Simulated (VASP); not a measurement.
# GaAs (F-43m) in VASP: a series of runs

Runs on GaAs. Level: LDA. Tasks: relaxation of cell and atoms, single point.

All numbers are computed with VASP 6.6.1; they aren't measurements. Logs are shortened: lines on timing, memory, paths and dates and some standing lists are left out, and cuts for length are marked.

**1. The cell of the first run**

Symmetry: F-43m, No. 216, cubic system. The conventional cell has a = 5.603 Å, b = 5.603 Å, c = 5.603 Å, α = 90.00°, β = 90.00°, γ = 90.00°. Within 3.2 Å of Ga (site symmetry -43m) lie 4 As at 2.43 Å. As (site symmetry -43m) has 4 Ga at 2.43 Å within 3.2 Å.

**2. Relaxation of cell and atoms, LDA**

INCAR

```
PREC = Accurate ; ENCUT = 500
EDIFF = 1E-7 ; ISMEAR = 0
SIGMA = 0.02 ; LREAL = F
LASPH = T ; NELM = 120
ALGO = Normal ; ISIF = 3
LWAVE = F ; LCHARG = F
GGA = CA ; IBRION = 2
NSW = 100 ; EDIFFG = -0.002
GGA_COMPAT = F ; NELMIN = 4
```

KPOINTS

```
Automatic mesh
0
Gamma
  12 12 12
```

POSCAR

```
GaAs
1.0
    0.0000000000      2.8016867472      2.8016867472
    2.8016867472      0.0000000000      2.8016867472
    2.8016867472      2.8016867472      0.0000000000
Ga As
1 1
Direct
    0.0000000000      0.0000000000      0.0000000000
    0.7500000000      0.7500000000      0.7500000000
```

Potentials or basis: VASP PAW LDA potentials, release 64 (Ga_d, As).

Run with:

```
$ cat potpaw_LDA.64/Ga_d/POTCAR potpaw_LDA.64/As/POTCAR > POTCAR
$ mpirun -np 1 vasp_std > vasp.out
```

OUTCAR:

```text
PREC = Accurate
   ENCUT = 500
   EDIFF = 1E-7
   ISMEAR = 0
   LREAL = F
   LASPH = T
   NELM = 120
   ISIF = 3
   GGA = CA
   IBRION = 2
   NSW = 100
   EDIFFG = -0.002
   NELMIN = 4

 ion  position               nearest neighbor table
   1  0.000  0.000  0.000-   2 2.43   2 2.43   2 2.43   2 2.43
   2  0.750  0.750  0.750-   1 2.43   1 2.43   1 2.43   1 2.43

  LATTYP: Found a face centered cubic cell.
 ALAT       =     5.6033734944

  Lattice vectors:

 A1 = (   0.0000000000,   2.8016867472,   2.8016867472)
 A2 = (   2.8016867472,   0.0000000000,   2.8016867472)
 A3 = (   2.8016867472,   2.8016867472,   0.0000000000)

Analysis of symmetry for initial positions (statically):
=====================================================================
 Subroutine PRICEL returns:
 Original cell was already a primitive cell.

 Routine SETGRP: Setting up the symmetry group for a
 face centered cubic supercell.

 Subroutine GETGRP returns: Found 24 space group operations
 (whereof 24 operations were pure point group operations)
 out of a pool of 48 trial point group operations.

The static configuration has the point symmetry T_d .

Analysis of symmetry for dynamics (positions and initial velocities):
=====================================================================
 Subroutine PRICEL returns:
 Original cell was already a primitive cell.

 Routine SETGRP: Setting up the symmetry group for a
 face centered cubic supercell.

 Subroutine GETGRP returns: Found 24 space group operations
 (whereof 24 operations were pure point group operations)
 out of a pool of 48 trial point group operations.

The dynamic configuration has the point symmetry T_d .

 Subroutine INISYM returns: Found 24 space group operations
 (whereof 24 operations are pure point group operations),
 and found     1 'primitive' translations

----------------------------------------------------------------------------------------

                                     Primitive cell

  volume of cell :      43.9834

  direct lattice vectors                    reciprocal lattice vectors
     0.000000000  2.801686747  2.801686747    -0.178463920  0.178463920  0.178463920
     2.801686747  0.000000000  2.801686747     0.178463920 -0.178463920  0.178463920
     2.801686747  2.801686747  0.000000000     0.178463920  0.178463920 -0.178463920

  length of vectors
     3.962183395  3.962183395  3.962183395     0.309108577  0.309108577  0.309108577

  position of ions in fractional coordinates (direct lattice)
     0.000000000  0.000000000  0.000000000
     0.750000000  0.750000000  0.750000000

  ion indices of the primitive-cell ions
   primitive index   ion index
                 1           1
                 2           2

----------------------------------------------------------------------------------------

 KPOINTS: Automatic mesh

Automatic generation of k-mesh.
 Grid dimensions read from file:
 generate k-points for:   12   12   12

 Generating k-lattice:

  Cartesian coordinates                     Fractional coordinates (reciprocal lattice)
    -0.014871993  0.014871993  0.014871993     0.083333333  0.000000000  0.000000000
     0.014871993 -0.014871993  0.014871993     0.000000000  0.083333333  0.000000000
     0.014871993  0.014871993 -0.014871993     0.000000000  0.000000000  0.083333333

  Length of vectors
     0.025759048  0.025759048  0.025759048

  Shift w.r.t. Gamma in fractional coordinates (k-lattice)
     0.000000000  0.000000000  0.000000000

 Subroutine IBZKPT returns following result:
 ===========================================

 Found     72 irreducible k-points:

 Following reciprocal coordinates:
            Coordinates               Weight
  0.000000  0.000000  0.000000      1.000000
  0.083333  0.000000  0.000000      8.000000
  0.166667  0.000000  0.000000      8.000000
  0.250000  0.000000  0.000000      8.000000
  0.333333  0.000000  0.000000      8.000000
  0.416667  0.000000  0.000000      8.000000
[... 16 lines left out ...]
  0.500000  0.166667  0.000000     24.000000
 -0.416667  0.166667  0.000000     24.000000
 [... further k-points ...]
   k-points           NKPTS =     72   k-points in BZ     NKDIM =     72   number of bands    NBANDS=     13
   number of dos      NEDOS =    301   number of ions     NIONS =      2
   total plane-waves  NPLWV =  27000
   dimension x,y,z NGX =    30 NGY =   30 NGZ =   30
   dimension x,y,z NGXF=    60 NGYF=   60 NGZF=   60
   ions per type =               1   1
   NGX,Y,Z   is equivalent  to a cutoff of  12.59, 12.59, 12.59 a.u.
   NGXF,Y,Z  is equivalent  to a cutoff of  25.17, 25.17, 25.17 a.u.
 SYSTEM =  unknown system
   PREC   = accura    normal or accurate (medium, high low for compatibility)
   ISTART =      0    job   : 0-new  1-cont  2-samecut
   ICHARG =      2    charge: 1-file 2-atom 10-const
   ISPIN  =      1    spin polarized calculation?
   LNONCOLLINEAR =      F non collinear calculations
   LSORBIT =      F    spin-orbit coupling
   LASPH  =      T    aspherical Exc in radial PAW
   ENCUT  =  500.0 eV  36.75 Ry    6.06 a.u.   7.22  7.22  7.22*2*pi/ulx,y,z
   NELM   =    120;   NELMIN=  4; NELMDL= -5     # of ELM steps
   EDIFF  = 0.1E-06   stopping-criterion for ELM
   LREAL  =      F    real-space projection
   EDIFFG = -.2E-02   stopping-criterion for IOM
   NSW    =    100    number of steps for IOM
   IBRION =      2    ionic relax: 0-MD 1-quasi-New 2-CG
   NFREE  =      1    steps in history (QN), initial steepest desc. (CG)
   ISIF   =      3    stress and relaxation
   ISYM   =      2    0-nonsym 1-usesym 2-fastsym
   POTIM  = 0.5000    time-step for ionic-motion
   TEBEG  =    0.0;   TEEND  =   0.0 temperature during run
   PSTRESS=    0.0 pullay stress
   NELECT =      18.0000    total number of electrons
   NUPDOWN=      -1.0000    fix difference up-down
   EMIN   =  10.00;   EMAX   =-10.00  energy-range for DOS
   EFERMI =   0.00;   METHOD = LEGACY
   ISMEAR =     0;   SIGMA  =   0.02  broadening in eV -4-tet -1-fermi 0-gaus
   EFERMI_NEDOS =   21; number of points for ismear=-14 and -15
   IALGO  =     38    algorithm
   IMIX   =      4    mixing-type and parameters
     AMIX     =   0.40;   BMIX     =  1.00
     AMIX_MAG =   1.60;   BMIX_MAG =  1.00
  volume/ion in A,a.u.               =      21.99       148.41
  Fermi-wavevector in a.u.,A,eV,Ry     =   1.215447  2.296862 20.100048  1.477312
  Thomas-Fermi vector in A             =   2.350834
   LORBIT       =      0    0 simple, 1 ext, 2 COOP (PROOUT), +10 PAW based schemes
   GGA     = CA    functional components
   LHFCALC =     F    Hartree Fock is set to
   AEXX    =    0.0000 exact exchange contribution
   IVDW    =     0    specifies the selected vdW correction
   LEPSILON=     F    determine dielectric tensor
   LRPA    =     F    only Hartree local field effects (RPA)
 conjugate gradient relaxation of ions
 non-spin polarized calculation
 Gauss-broadening in eV      SIGMA  =   0.02
  energy-cutoff  :      500.00
  volume of cell :       43.98
 maximum number of plane-waves:      1139
 NGX is ok and might be reduce to    30

--------------------------------------- Ionic step        1  -------------------------------------------

 number of electron      18.0000013 magnetization

 Free energy of the ion-electron system (eV)
  ---------------------------------------------------
  ext. energy  EPLUGINS =         0.00000000
  ---------------------------------------------------
  free energy    TOTEN  =        -9.64197117 eV

  energy without entropy =       -9.64197117  energy(sigma->0) =       -9.64197117

 E-fermi :   4.1558     XC(G=0): -10.0313

 val. band max:        4.0596431092   @ k =   0.0000   0.0000   0.0000
 cond. band min:       4.5951479635   @ k =   0.0000   0.0000   0.0000
 fundamental gap:      0.5355048542
 Fermi energy:         4.1558072383

 k-point     1 :       0.0000    0.0000    0.0000
  band No.  band energies     occupation
      1     -10.9182      2.00000
      2     -10.9182      2.00000
      3     -10.9182      2.00000
      4     -10.8333      2.00000
      5     -10.8333      2.00000
      6      -8.9001      2.00000
      7       4.0596      2.00000
      8       4.0596      2.00000
      9       4.0596      2.00000
     10       4.5951      0.00000
     11       7.7405      0.00000
     12       7.7405      0.00000
     13       7.7405      0.00000

 k-point     2 :       0.0833    0.0000    0.0000
  band No.  band energies     occupation
      1     -10.9250      2.00000
      2     -10.9164      2.00000
      3     -10.9164      2.00000
      4     -10.8334      2.00000
      5     -10.8334      2.00000
      6      -8.8152      2.00000
      7       2.8207      2.00000
      8       3.9399      2.00000
      9       3.9399      2.00000
     10       5.4361      0.00000
     11       7.8992      0.00000
     12       7.9161      0.00000
     13       7.9161      0.00000
[... 473 lines left out ...]
 VOLUME and BASIS-vectors are now :
 -----------------------------------------------------------------------------
  energy-cutoff  :      500.00
  volume of cell :       44.18
      direct lattice vectors                 reciprocal lattice vectors
    -0.000000000  2.805772624  2.805772624    -0.178204034  0.178204034  0.178204034
     2.805772624 -0.000000000  2.805772624     0.178204034 -0.178204034  0.178204034
     2.805772624  2.805772624  0.000000000     0.178204034  0.178204034 -0.178204034

 POSITION                                       TOTAL-FORCE (eV/Angst)
 -----------------------------------------------------------------------------------
      5.61155      5.61155      5.61155        -0.000000     -0.000000     -0.000000
      4.20866      4.20866      4.20866         0.000000      0.000000      0.000000
 -----------------------------------------------------------------------------------
    total drift:                                0.000001      0.000001      0.000000

  FREE ENERGIE OF THE ION-ELECTRON SYSTEM (eV)
  ---------------------------------------------------
  free  energy   TOTEN  =        -9.6421478090 eV

  energy  without entropy=       -9.6421478090  energy(sigma->0) =       -9.64214781

--------------------------------------- Ionic step        5  -------------------------------------------

 number of electron      18.0000011 magnetization

 Free energy of the ion-electron system (eV)
  ---------------------------------------------------
  ext. energy  EPLUGINS =         0.00000000
  ---------------------------------------------------
  free energy    TOTEN  =        -9.64214829 eV

  energy without entropy =       -9.64214829  energy(sigma->0) =       -9.64214829

 E-fermi :   4.1038     XC(G=0): -10.0125

 val. band max:        4.0181059985   @ k =   0.0000   0.0000   0.0000
 cond. band min:       4.5213762851   @ k =   0.0000   0.0000   0.0000
 fundamental gap:      0.5032702867
 Fermi energy:         4.1037806095

 k-point     1 :       0.0000    0.0000    0.0000
  band No.  band energies     occupation
      1     -10.9512      2.00000
      2     -10.9512      2.00000
      3     -10.9512      2.00000
      4     -10.8674      2.00000
      5     -10.8674      2.00000
      6      -8.9104      2.00000
      7       4.0181      2.00000
      8       4.0181      2.00000
      9       4.0181      2.00000
     10       4.5214      0.00000
     11       7.6981      0.00000
     12       7.6981      0.00000
     13       7.6981      0.00000

 k-point     2 :       0.0833    0.0000    0.0000
  band No.  band energies     occupation
      1     -10.9579      2.00000
      2     -10.9494      2.00000
      3     -10.9494      2.00000
      4     -10.8675      2.00000
      5     -10.8675      2.00000
      6      -8.8259      2.00000
      7       2.7740      2.00000
      8       3.8992      2.00000
      9       3.8992      2.00000
     10       5.3714      0.00000
     11       7.8537      0.00000
     12       7.8727      0.00000
     13       7.8727      0.00000
[... 365 lines left out ...]
 VOLUME and BASIS-vectors are now :
 -----------------------------------------------------------------------------
  energy-cutoff  :      500.00
  volume of cell :       44.17
      direct lattice vectors                 reciprocal lattice vectors
    -0.000000000  2.805637710  2.805637710    -0.178212603  0.178212603  0.178212603
     2.805637710 -0.000000000  2.805637710     0.178212603 -0.178212603  0.178212603
     2.805637710  2.805637710  0.000000000     0.178212603  0.178212603 -0.178212603

 POSITION                                       TOTAL-FORCE (eV/Angst)
 -----------------------------------------------------------------------------------
      0.00000      0.00000      0.00000        -0.000000     -0.000000     -0.000000
      4.20846      4.20846      4.20846         0.000000      0.000000      0.000000
 -----------------------------------------------------------------------------------
    total drift:                                0.000001      0.000001      0.000000

  FREE ENERGIE OF THE ION-ELECTRON SYSTEM (eV)
  ---------------------------------------------------
  free  energy   TOTEN  =        -9.6421482871 eV

  energy  without entropy=       -9.6421482871  energy(sigma->0) =       -9.64214829

 reached required accuracy - stopping structural energy minimisation
```

It took 78 s on 1 thread of Intel Xeon 8481C, shared host; peak memory 0.18 GiB.

What came out:

| Property | Result |
| --- | --- |
| Free energy | -9.6421 eV |
| Relaxed volume | 22.08 Å³/atom |
| Relaxed cell | a = 3.968 Å, b = 3.968 Å, c = 3.968 Å, α = 60.00°, β = 60.00°, γ = 60.00° |
| Space group after relaxing (to 0.1 Å) | F-43m (No. 216) |
| Energy gained by relaxing | 0.1 meV/atom |
| Ionic steps | 5 |
| Pressure after relaxing | 0.0 GPa |
| Band gap on the k mesh | 0.50 eV |

The path:
| step | energy change (eV) | largest force (eV/Å) | pressure (GPa) | volume (Å³) |
| --- | --- | --- | --- | --- |
| 1 | 0.0000 | 0.0000 | 0.32 | 43.98 |
| 2 | -0.0001 | 0.0000 | -0.15 | 44.26 |
| 3 | -0.0002 | 0.0000 | 0.02 | 44.17 |
| 4 | -0.0002 | 0.0000 | -0.03 | 44.18 |
| 5 | -0.0002 | 0.0000 | 0.01 | 44.17 |

Final structure:
```xyz
2
Lattice="0.0000 2.8056 2.8056 2.8056 0.0000 2.8056 2.8056 2.8056 0.0000" Properties=species:S:1:pos:R:3 pbc="T T T"
Ga    0.0000    0.0000    0.0000
As    4.2085    4.2085    4.2085
```

Caveat: semilocal functionals underestimate gaps, and a narrow one can read as zero.

**3. Single point, LDA (23.97 Å³/atom)**

This run uses another cell than the first one, of 23.97 Å³/atom.

INCAR

```
SYSTEM = GaAs
PREC     = Accurate       ! precision mode
ENCUT    = 500            ! plane-wave cutoff, eV
EDIFF    = 1E-6           ! SCF threshold, eV
ISMEAR   = 0              ! smearing method
SIGMA    = 0.02           ! smearing width, eV
LREAL    = .False.        ! projectors in reciprocal space
LASPH    = .True.         ! aspherical terms in the spheres
NELM     = 120            ! most SCF steps
ALGO     = Normal         ! electronic algorithm
ISIF     = 2              ! what is computed and relaxed
LWAVE    = .False.        ! write WAVECAR
LCHARG   = .True.         ! write CHGCAR
GGA      = CA             ! functional
LELF     = .True.         ! ELF
LVHAR    = .True.       
NBANDS   = 16             ! bands
GGA_COMPAT= .False.
```

KPOINTS

```
regular mesh
0
Gamma
  12 12 12
  0 0 0
```

POSCAR

```
GaAs
1.0
    0.0000000000      2.8833348096      2.8833348096
    2.8833348096      0.0000000000      2.8833348096
    2.8833348096      2.8833348096      0.0000000000
Ga As
1 1
Direct
    0.0000000000      0.0000000000      0.0000000000
    0.7500000000      0.7500000000      0.7500000000
```

Potentials or basis: VASP PAW LDA potentials, release 64 (Ga_d, As).

Run with:

```
$ cat potpaw_LDA.64/Ga_d/POTCAR potpaw_LDA.64/As/POTCAR > POTCAR
$ mpirun -np 1 vasp_std > vasp.out
```

Run time: 39 s. Hardware: 1 thread of Intel Xeon 8481C, shared host; peak memory 0.19 GiB.

The run converged. Its results:

```yaml
Free_energy: -9.5785 eV
Pressure: -5.0 GPa
Band_gap_on_the_k_mesh: zero (filled and empty bands touch)
```

Levels at points of the mesh, in eV from the Fermi level:
```
           k point  band 5  band 6  band 7  band 8  band 9  band 10  band 11  band 12  band 13  band 14
(0.00, 0.00, 0.00)  -14.77  -12.36   -0.11   -0.01   -0.01    -0.01     3.65     3.65     3.65     7.15
(0.50, 0.00, 0.00)  -14.77  -10.78   -6.39   -1.07   -1.07     0.70     4.55     4.55     7.48     9.75
(0.50, 0.50, 0.00)  -14.76  -10.11   -6.61   -2.49   -2.49     1.44     1.57     9.57     9.57    10.26
```

Caveat: the cell stands under tension; semilocal functionals underestimate gaps, and a narrow one can read as zero.

The gap in the log of VASP goes by the Fermi energy; the results here count the filled bands.